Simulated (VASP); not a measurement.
## MgBe2SeS2: relaxation of cell and atoms with PBE

Crystal: MgBe2SeS2.

```
Mg Be Se S
1.0
     5.29283    0.00000    0.00000
     0.00000    5.29283    0.00000
     0.00000    0.00000    6.09331
Mg Be Se S
1 2 1 2
Direct
  0.00000 0.00000 0.50000
  0.50000 0.50000 0.16322
  0.50000 0.50000 0.83678
  0.50000 0.50000 0.50000
  0.00000 0.50000 0.50000
  0.50000 0.00000 0.50000
```

The cell was generated, and may not be a known phase.

```
Program                : VASP 6.6.1
Task                   : relaxation of cell and atoms
Functional             : PBE
Potentials or basis    : VASP PAW PBE potentials, release 64 (Mg, Be, Se, S)
Cutoff                 : 600 eV
k mesh                 : 4 × 4 × 4
Occupations            : gaussian, width 0.1 eV
Spin                   : no spin polarisation
Dipole correction      : no
Further INCAR settings : ALGO = Normal; EDIFF = 1e-06; IBRION = 2; EDIFFG = -0.04; NSW = 90; ISIF = 3
```

- Relaxed volume: 28.51 Å³/atom
- Relaxed cell: a = 5.292 Å, b = 5.292 Å, c = 6.109 Å, α = 90.00°, β = 90.00°, γ = 90.00°
- Space group after relaxing (to 0.1 Å): P4/mmm (No. 123)
- Energy gained by relaxing: 0.1 meV/atom
- Ionic steps: 2
- Pressure after relaxing: 0.0 GPa
- Band gap on the k mesh: zero (bands 12 and 13 overlap by 2.73 eV)

The path:
| step | energy change (eV) | largest force (eV/Å) | pressure (GPa) | volume (Å³) |
| --- | --- | --- | --- | --- |
| 1 | 0.0000 | 0.0292 | 0.09 | 170.70 |
| 2 | -0.0005 | 0.0002 | 0.00 | 171.08 |

Final structure:
```
Mg Be Se S
1.0
     5.29204    0.00000    0.00000
     0.00000    5.29204    0.00000
     0.00000    0.00000    6.10863
Mg Be Se S
1 2 1 2
Cartesian
  0.0000 0.0000 3.0543
  2.6460 2.6460 0.9985
  2.6460 2.6460 5.1101
  2.6460 2.6460 3.0543
  0.0000 2.6460 3.0543
  2.6460 0.0000 3.0543
```

Levels at points of the mesh, in eV from the Fermi level:
```csv
k point,band 8,band 9,band 10,band 11,band 12,band 13,band 14,band 15,band 16
"(0.00, 0.00, 0.00)",-3.57,-3.57,-2.64,-2.56,-0.18,1.02,1.02,1.80,1.80
"(0.50, 0.00, 0.00)",-3.75,-3.39,-2.96,-2.82,-2.53,0.08,1.08,2.05,2.59
"(0.50, 0.50, 0.00)",-3.33,-3.28,-3.28,-2.97,-2.62,-2.58,0.53,0.53,1.99
"(0.00, 0.00, 0.50)",-3.56,-3.41,-2.62,-2.46,-0.19,-0.04,-0.04,1.29,2.17
"(0.50, 0.00, 0.50)",-3.67,-3.23,-2.89,-2.83,-2.46,0.13,0.70,1.25,2.14
"(0.50, 0.50, 0.50)",-3.25,-3.25,-3.05,-2.97,-2.62,-2.59,0.94,0.94,1.13
```

It took 46 s on 1 thread of Intel(R) Xeon(R) 6975P-C (Granite Rapids), with other jobs on the host, peak memory 0.34 GiB.
